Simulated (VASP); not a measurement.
# In2Au (I4/mmm) in VASP: further runs

Runs on In2Au. Level: LDA. Tasks: single point.

All numbers are computed with VASP 6.6.1; they aren't measurements. Logs are shortened: lines on timing, memory, paths and dates and some standing lists are left out, and cuts for length are marked.

## Step 1: The cell of the first run

Symmetry: I4/mmm, No. 139, tetragonal system. Conventional cell: a = 4.598 Å, b = 4.598 Å, c = 6.372 Å, α = 90.00°, β = 90.00°, γ = 90.00°. Within 3.7 Å of In (site symmetry -4m2) lie 4 Au at 2.80 Å and 6 In at 3.19 to 3.25 Å. Within 3.7 Å of Au (site symmetry 4/mmm) lie 8 In at 2.80 Å.

## Step 2: Single point, LDA (zz strain of -2 %)

INCAR

```
PREC = Accurate
ENCUT = 520
EDIFF = 1E-6
ISMEAR = -1
SIGMA = 0.05
LREAL = False
LASPH = True
NELM = 80
ALGO = Normal
ISIF = 2
LWAVE = False
LCHARG = True
LELF = True
LVHAR = True
NBANDS = 26
```

KPOINTS

```
regular mesh
0
Gamma
  10 10 10
```

POSCAR

```
In2Au
1.0
    0.0000000000      3.2510000000      3.1859800000
    3.2510000000      0.0000000000      3.1859800000
    3.2510000000      3.2510000000      0.0000000000
In Au
2 1
Direct
    0.2500000000      0.2500000000      0.2500000000
    0.7500000000      0.7500000000      0.7500000000
    0.0000000000      0.0000000000      0.0000000000
```

Potentials or basis: VASP PAW LDA potentials, release 64 (In_d, Au).

Command:

```console
cat potpaw_LDA.64/In_d/POTCAR potpaw_LDA.64/Au/POTCAR > POTCAR
mpirun -np 1 vasp_std > vasp.out
```

OUTCAR:

```text
PREC = Accurate
   ENCUT = 520
   EDIFF = 1E-6
   ISMEAR = -1
   LREAL = False
   LASPH = True
   NELM = 80
   ISIF = 2

 ion  position               nearest neighbor table
   1  0.250  0.250  0.250-   3 2.80   3 2.80   3 2.80   3 2.80   2 3.19   2 3.19   2 3.25   2 3.25
                             2 3.25   2 3.25
   2  0.750  0.750  0.750-   3 2.80   3 2.80   3 2.80   3 2.80   1 3.19   1 3.19   1 3.25   1 3.25
                             1 3.25   1 3.25
   3  0.000  0.000  0.000-   2 2.80   2 2.80   2 2.80   1 2.80   2 2.80   1 2.80   1 2.80   1 2.80

  LATTYP: Found a body centered tetragonal cell.
 ALAT       =     4.5976082913
 C/A-ratio  =     1.3859292911

  Lattice vectors:

 A1 = (   0.0000000000,  -3.2510000000,  -3.1859800000)
 A2 = (   0.0000000000,   3.2510000000,  -3.1859800000)
 A3 = (   3.2510000000,   0.0000000000,   3.1859800000)

Analysis of symmetry for initial positions (statically):
=====================================================================
 Subroutine PRICEL returns:
 Original cell was already a primitive cell.

 Routine SETGRP: Setting up the symmetry group for a
 body centered tetragonal supercell.

 Subroutine GETGRP returns: Found 16 space group operations
 (whereof 16 operations were pure point group operations)
 out of a pool of 16 trial point group operations.

The static configuration has the point symmetry D_4h.

Analysis of symmetry for dynamics (positions and initial velocities):
=====================================================================
 Subroutine PRICEL returns:
 Original cell was already a primitive cell.

 Routine SETGRP: Setting up the symmetry group for a
 body centered tetragonal supercell.

 Subroutine GETGRP returns: Found 16 space group operations
 (whereof 16 operations were pure point group operations)
 out of a pool of 16 trial point group operations.

The dynamic configuration has the point symmetry D_4h.

 Subroutine INISYM returns: Found 16 space group operations
 (whereof 16 operations are pure point group operations),
 and found     1 'primitive' translations

----------------------------------------------------------------------------------------

                                     Primitive cell

  volume of cell :      67.3453

  direct lattice vectors                    reciprocal lattice vectors
     0.000000000  3.251000000  3.185980000    -0.153798831  0.153798831  0.156937583
     3.251000000  0.000000000  3.185980000     0.153798831 -0.153798831  0.156937583
     3.251000000  3.251000000  0.000000000     0.153798831  0.153798831 -0.156937583

  length of vectors
     4.551864405  4.551864405  4.597608291     0.268211793  0.268211793  0.268211793

  position of ions in fractional coordinates (direct lattice)
     0.250000000  0.250000000  0.250000000
     0.750000000  0.750000000  0.750000000
     0.000000000  0.000000000  0.000000000

  ion indices of the primitive-cell ions
   primitive index   ion index
                 1           1
                 2           2
                 3           3

----------------------------------------------------------------------------------------

 KPOINTS: regular mesh

Automatic generation of k-mesh.
 Grid dimensions read from file:
 generate k-points for:   10   10   10

 Generating k-lattice:

  Cartesian coordinates                     Fractional coordinates (reciprocal lattice)
    -0.015379883  0.015379883  0.015693758     0.100000000  0.000000000  0.000000000
     0.015379883 -0.015379883  0.015693758     0.000000000  0.100000000  0.000000000
     0.015379883  0.015379883 -0.015693758    -0.000000000 -0.000000000  0.100000000

  Length of vectors
     0.026821179  0.026821179  0.026821179

  Shift w.r.t. Gamma in fractional coordinates (k-lattice)
     0.000000000  0.000000000  0.000000000

 Subroutine IBZKPT returns following result:
 ===========================================

 Found    102 irreducible k-points:

 Following reciprocal coordinates:
            Coordinates               Weight
  0.000000  0.000000  0.000000      1.000000
  0.100000  0.000000  0.000000      8.000000
  0.200000  0.000000  0.000000      8.000000
  0.300000  0.000000  0.000000      8.000000
  0.400000 -0.000000  0.000000      8.000000
  0.500000  0.000000  0.000000      4.000000
[... 16 lines left out ...]
  0.300000  0.300000  0.000000      2.000000
  0.400000  0.300000  0.000000      8.000000
 [... further k-points ...]
   k-points           NKPTS =    102   k-points in BZ     NKDIM =    102   number of bands    NBANDS=     26
   number of dos      NEDOS =    301   number of ions     NIONS =      3
   total plane-waves  NPLWV =  46656
   dimension x,y,z NGX =    36 NGY =   36 NGZ =   36
   dimension x,y,z NGXF=    72 NGYF=   72 NGZF=   72
   ions per type =               2   1
   NGX,Y,Z   is equivalent  to a cutoff of  13.15, 13.15, 13.02 a.u.
   NGXF,Y,Z  is equivalent  to a cutoff of  26.30, 26.30, 26.03 a.u.
 SYSTEM =  unknown system
   PREC   = accura    normal or accurate (medium, high low for compatibility)
   ISTART =      0    job   : 0-new  1-cont  2-samecut
   ICHARG =      2    charge: 1-file 2-atom 10-const
   ISPIN  =      1    spin polarized calculation?
   LNONCOLLINEAR =      F non collinear calculations
   LSORBIT =      F    spin-orbit coupling
   LASPH  =      T    aspherical Exc in radial PAW
   ENCUT  =  520.0 eV  38.22 Ry    6.18 a.u.   8.46  8.46  8.55*2*pi/ulx,y,z
   NELM   =     80;   NELMIN=  2; NELMDL= -5     # of ELM steps
   EDIFF  = 0.1E-05   stopping-criterion for ELM
   LREAL  =      F    real-space projection
   EDIFFG = 0.1E-04   stopping-criterion for IOM
   NSW    =      0    number of steps for IOM
   IBRION =     -1    ionic relax: 0-MD 1-quasi-New 2-CG
   NFREE  =      0    steps in history (QN), initial steepest desc. (CG)
   ISIF   =      2    stress and relaxation
   ISYM   =      2    0-nonsym 1-usesym 2-fastsym
   POTIM  = 0.5000    time-step for ionic-motion
   TEBEG  =    0.0;   TEEND  =   0.0 temperature during run
   PSTRESS=    0.0 pullay stress
   NELECT =      37.0000    total number of electrons
   NUPDOWN=      -1.0000    fix difference up-down
   EMIN   =  10.00;   EMAX   =-10.00  energy-range for DOS
   EFERMI =   0.00;   METHOD = LEGACY
   ISMEAR =    -1;   SIGMA  =   0.05  broadening in eV -4-tet -1-fermi 0-gaus
   EFERMI_NEDOS =   21; number of points for ismear=-14 and -15
   IALGO  =     38    algorithm
   IMIX   =      4    mixing-type and parameters
     AMIX     =   0.40;   BMIX     =  1.00
     AMIX_MAG =   1.60;   BMIX_MAG =  1.00
  volume/ion in A,a.u.               =      22.45       151.49
  Fermi-wavevector in a.u.,A,eV,Ry     =   1.340828  2.533798 24.460823  1.797820
  Thomas-Fermi vector in A             =   2.469110
   LORBIT       =      0    0 simple, 1 ext, 2 COOP (PROOUT), +10 PAW based schemes
   GGA     = CA    functional components
   LHFCALC =     F    Hartree Fock is set to
   AEXX    =    0.0000 exact exchange contribution
   IVDW    =     0    specifies the selected vdW correction
   LEPSILON=     F    determine dielectric tensor
   LRPA    =     F    only Hartree local field effects (RPA)
 non-spin polarized calculation
  energy-cutoff  :      520.00
  volume of cell :       67.35
 maximum number of plane-waves:      1835
 NGX is ok and might be reduce to    36

 number of electron      36.9999990 magnetization

 Free energy of the ion-electron system (eV)
  ---------------------------------------------------
  ext. energy  EPLUGINS =         0.00000000
  ---------------------------------------------------
  free energy    TOTEN  =       -11.69163312 eV

  energy without entropy =      -11.68291389  energy(sigma->0) =      -11.68727350

 E-fermi :   8.1271     XC(G=0): -11.1451

 val. band max:        8.1024526151   @ k =   0.5000   0.1000   0.2000
 cond. band min:       8.1287536474   @ k =   0.4000   0.0000   0.1000
 fundamental gap:      0.0263010323
 Fermi energy:         8.1271031640

 k-point     1 :       0.0000    0.0000    0.0000
  band No.  band energies     occupation
      1      -6.7827      2.00000
      2      -6.7482      2.00000
      3      -6.6085      2.00000
      4      -6.6085      2.00000
      5      -6.5869      2.00000
      6      -6.3116      2.00000
[... 18 lines left out ...]
     25      13.6331      0.00000
     26      13.6331      0.00000

 k-point     2 :       0.1000    0.0000    0.0000
  band No.  band energies     occupation
      1      -6.7660      2.00000
      2      -6.7325      2.00000
      3      -6.6068      2.00000
      4      -6.6005      2.00000
      5      -6.5822      2.00000
      6      -6.3165      2.00000
[... 18 lines left out ...]
     25      13.7648      0.00000
     26      13.9116      0.00000

 k-point     3 :       0.2000    0.0000    0.0000
  band No.  band energies     occupation
      1      -6.7178      2.00000
      2      -6.6871      2.00000
      3      -6.6003      2.00000
      4      -6.5773      2.00000
      5      -6.5638      2.00000
      6      -6.3336      2.00000
[... 18 lines left out ...]
     25      14.4111      0.00000
     26      14.4480      0.00000

 k-point     4 :       0.3000    0.0000    0.0000
  band No.  band energies     occupation
      1      -6.6428      2.00000
      2      -6.6169      2.00000
      3      -6.5811      2.00000
      4      -6.5414      2.00000
      5      -6.5323      2.00000
      6      -6.3630      2.00000
[... 18 lines left out ...]
     25      15.4191      0.00000
     26      15.5265      0.00000

 k-point     5 :       0.4000   -0.0000    0.0000
  band No.  band energies     occupation
      1      -6.5487      2.00000
      2      -6.5459      2.00000
      3      -6.5297      2.00000
      4      -6.4963      2.00000
      5      -6.4920      2.00000
      6      -6.4016      2.00000
[... 18 lines left out ...]
     25      16.5380      0.00000
     26      16.6836      0.00000

 k-point     6 :       0.5000    0.0000    0.0000
  band No.  band energies     occupation
      1      -6.5194      2.00000
      2      -6.4601      2.00000
      3      -6.4572      2.00000
      4      -6.4527      2.00000
      5      -6.4513      2.00000
      6      -6.4464      2.00000
[... 427 lines left out ...]
 k-point    21 :      -0.3000    0.2000    0.0000
  band No.  band energies     occupation
      1      -6.6610      2.00000
      2      -6.5835      2.00000
      3      -6.5219      2.00000
      4      -6.4649      2.00000
      5      -6.4435      2.00000
      6      -6.4405      2.00000
[... 18 lines left out ...]
     25      15.5313      0.00000
     26      17.2546      0.00000

 k-point    22 :      -0.2000    0.2000    0.0000
  band No.  band energies     occupation
      1      -6.7023      2.00000
      2      -6.6072      2.00000
      3      -6.5523      2.00000
      4      -6.5412      2.00000
      5      -6.4885      2.00000
      6      -6.4090      2.00000
[... 18 lines left out ...]
     25      15.2577      0.00000
     26      18.0813      0.00000

 k-point    23 :       0.3000    0.3000    0.0000
  band No.  band energies     occupation
      1      -6.7068      2.00000
      2      -6.6559      2.00000
      3      -6.5077      2.00000
      4      -6.4958      2.00000
      5      -6.4958      2.00000
      6      -6.4192      2.00000
[... 18 lines left out ...]
     25      17.1951      0.00000
     26      17.6728      0.00000

 k-point    24 :       0.4000    0.3000    0.0000
  band No.  band energies     occupation
      1      -6.6854      2.00000
      2      -6.6597      2.00000
      3      -6.4940      2.00000
      4      -6.4680      2.00000
      5      -6.4665      2.00000
      6      -6.4421      2.00000
[... 18 lines left out ...]
     25      18.1217      0.00000
     26      18.4997      0.00000

 [... further k-points ...]
[... 5 lines left out ...]
  --------------------------------------------------------------------------------------
  -------------------------------------------------------------------------------------
  Total        0.0114078      0.0114078      0.3465780      0.0000000      0.0000000      0.0000000
  in kB        0.2713962      0.2713962      8.2452643      0.0000000      0.0000000      0.0000000
  external PRESSURE =       2.9293522 kB  Pullay stress =       0.0000000 kB

 VOLUME and BASIS-vectors are now :
 -----------------------------------------------------------------------------
  energy-cutoff  :      520.00
  volume of cell :       67.35
      direct lattice vectors                 reciprocal lattice vectors
     0.000000000  3.251000000  3.185980000    -0.153798831  0.153798831  0.156937583
     3.251000000  0.000000000  3.185980000     0.153798831 -0.153798831  0.156937583
     3.251000000  3.251000000  0.000000000     0.153798831  0.153798831 -0.156937583

 POSITION                                       TOTAL-FORCE (eV/Angst)
 -----------------------------------------------------------------------------------
      1.62550      1.62550      1.59299         0.000000      0.000000      0.000000
      4.87650      4.87650      4.77897        -0.000000     -0.000000      0.000000
      0.00000      0.00000      0.00000         0.000000      0.000000     -0.000000
 -----------------------------------------------------------------------------------
    total drift:                                0.000000      0.000000      0.000000

  FREE ENERGIE OF THE ION-ELECTRON SYSTEM (eV)
  ---------------------------------------------------
  free  energy   TOTEN  =       -11.6916331209 eV

  energy  without entropy=      -11.6829138852  energy(sigma->0) =      -11.68727350
```

Wall time 86 s (1 thread of AMD EPYC 9R45 (Zen 5), shared host); peak memory 0.25 GiB.

What came out:

* Free energy: -11.6916 eV
* Pressure: 0.3 GPa
* Band gap on the k mesh: zero (an odd number of electrons rules out a gap without spin polarisation)

Stress tensor (GPa, compression positive):
```
0.03 0.00 0.00
0.00 0.03 0.00
0.00 0.00 0.82
```

Levels at points of the mesh, in eV from the Fermi level:
```tsv
k point	band 15	band 16	band 17	band 18	band 19	band 20	band 21	band 22	band 23	band 24
(0.00, 0.00, 0.00)	-4.87	-4.84	0.30	2.98	3.22	3.22	3.72	3.72	3.97	4.25
(0.50, 0.00, 0.00)	-4.87	-4.87	-4.74	0.78	0.93	1.82	2.79	3.65	3.76	9.01
(0.50, 0.50, 0.00)	-5.05	-4.90	-4.25	-2.03	-2.03	-0.34	2.37	9.08	9.08	10.42
(0.50, 0.00, 0.50)	-5.02	-4.89	-4.33	-1.99	-1.86	-0.16	2.53	8.87	9.39	10.00
```

Caveat: the cell differs from its parent crystal (zz strain of -2 %); spin-orbit coupling is left out, which moves the levels of the heavy elements.

## Step 3: Single point, LDA (zz strain of -1 %)

INCAR

```
PREC     = Accurate       # precision mode
ENCUT    = 520            # plane-wave cutoff, eV
EDIFF    = 1E-6           # SCF threshold, eV
ISMEAR   = -1             # smearing method
SIGMA    = 0.05           # smearing width, eV
LREAL    = F              # projectors in reciprocal space
LASPH    = T              # aspherical terms in the spheres
NELM     = 100            # most SCF steps
ALGO     = Normal         # electronic algorithm
ISIF     = 2              # what is computed and relaxed
LWAVE    = F              # write WAVECAR
LCHARG   = T              # write CHGCAR
GGA      = CA             # functional
LELF     = T              # ELF
LVHAR    = T            
NBANDS   = 26             # bands
```

KPOINTS

```
Automatic mesh
0
Gamma
  10 10 10
```

POSCAR

```
In2Au
1.0
    0.0000000000      3.2510000000      3.2184900000
    3.2510000000      0.0000000000      3.2184900000
    3.2510000000      3.2510000000      0.0000000000
In Au
2 1
Direct
    0.2500000000      0.2500000000      0.2500000000
    0.7500000000      0.7500000000      0.7500000000
    0.0000000000      0.0000000000      0.0000000000
```

Potentials or basis: VASP PAW LDA potentials, release 64 (In_d, Au).

Command:

```console
cat potpaw_LDA.64/In_d/POTCAR potpaw_LDA.64/Au/POTCAR > POTCAR
mpirun -np 1 vasp_std > vasp.out
```

OUTCAR:

```text
PREC = Accurate
   ENCUT = 520
   EDIFF = 1E-6
   ISMEAR = -1
   LREAL = F
   LASPH = T
   NELM = 100
   ISIF = 2
   GGA = CA

 ion  position               nearest neighbor table
   1  0.250  0.250  0.250-   3 2.81   3 2.81   3 2.81   3 2.81   2 3.22   2 3.22   2 3.25   2 3.25
                             2 3.25   2 3.25
   2  0.750  0.750  0.750-   3 2.81   3 2.81   3 2.81   3 2.81   1 3.22   1 3.22   1 3.25   1 3.25
                             1 3.25   1 3.25
   3  0.000  0.000  0.000-   1 2.81   2 2.81   2 2.81   2 2.81   2 2.81   1 2.81   1 2.81   1 2.81

  LATTYP: Found a body centered tetragonal cell.
[... 886 lines left out ...]
     26      18.2459      0.00000

 [... further k-points ...]
[... 5 lines left out ...]
  --------------------------------------------------------------------------------------
  -------------------------------------------------------------------------------------
  Total       -0.2657491     -0.2657491     -0.1067927      0.0000000      0.0000000     -0.0000000
  in kB       -6.2584439     -6.2584439     -2.5149884      0.0000000      0.0000000     -0.0000000
  external PRESSURE =      -5.0106254 kB  Pullay stress =       0.0000000 kB

 VOLUME and BASIS-vectors are now :
 -----------------------------------------------------------------------------
  energy-cutoff  :      520.00
  volume of cell :       68.03
      direct lattice vectors                 reciprocal lattice vectors
     0.000000000  3.251000000  3.218490000    -0.153798831  0.153798831  0.155352355
     3.251000000  0.000000000  3.218490000     0.153798831 -0.153798831  0.155352355
     3.251000000  3.251000000  0.000000000     0.153798831  0.153798831 -0.155352355

 POSITION                                       TOTAL-FORCE (eV/Angst)
 -----------------------------------------------------------------------------------
      1.62550      1.62550      1.60925         0.000000      0.000000      0.000000
      4.87650      4.87650      4.82774        -0.000000     -0.000000     -0.000000
      0.00000      0.00000      0.00000         0.000000      0.000000      0.000000
 -----------------------------------------------------------------------------------
    total drift:                                0.000000      0.000000      0.000000

  FREE ENERGIE OF THE ION-ELECTRON SYSTEM (eV)
  ---------------------------------------------------
  free  energy   TOTEN  =       -11.6931729303 eV

  energy  without entropy=      -11.6837531397  energy(sigma->0) =      -11.68846303
```

stdout:

```text
POSCAR found type information on POSCAR InAu
 POSCAR found :  2 types and       3 ions
 scaLAPACK will be used
 LDA part: xc-table for (Slater(with rela. corr.)+CA(PZ))
 , standard interpolation
 POSCAR, INCAR and KPOINTS ok, starting setup
 FFT: planning ... GRIDC
 FFT: planning ... GRID_SOFT
 FFT: planning ... GRID
 WAVECAR not read
 entering main loop
```

Run time: 83 s. Hardware: 1 thread of AMD EPYC 9R45 (Zen 5), shared host; peak memory 0.26 GiB.

Results:

| Quantity | Value |
| --- | --- |
| Free energy | -11.6932 eV |
| Pressure | -0.5 GPa |
| Band gap on the k mesh | zero (an odd number of electrons rules out a gap without spin polarisation) |

Levels at points of the mesh, in eV from the Fermi level:
```tsv
k point	band 17	band 18	band 19	band 20	band 21	band 22
(0.00, 0.00, 0.00)	0.25	3.04	3.16	3.16	3.75	3.75
(0.50, 0.00, 0.00)	-4.71	0.83	0.90	1.77	2.77	3.65
(0.50, 0.50, 0.00)	-4.25	-1.95	-1.95	-0.32	2.42	9.02
(0.50, 0.00, 0.50)	-4.28	-1.94	-1.87	-0.23	2.49	8.92
```

Caveat: the cell differs from its parent crystal (zz strain of -1 %); spin-orbit coupling is left out, which moves the levels of the heavy elements.

(Continued in part 2 of 2.)

The gap in the log of VASP goes by the Fermi energy; the results here count the filled bands.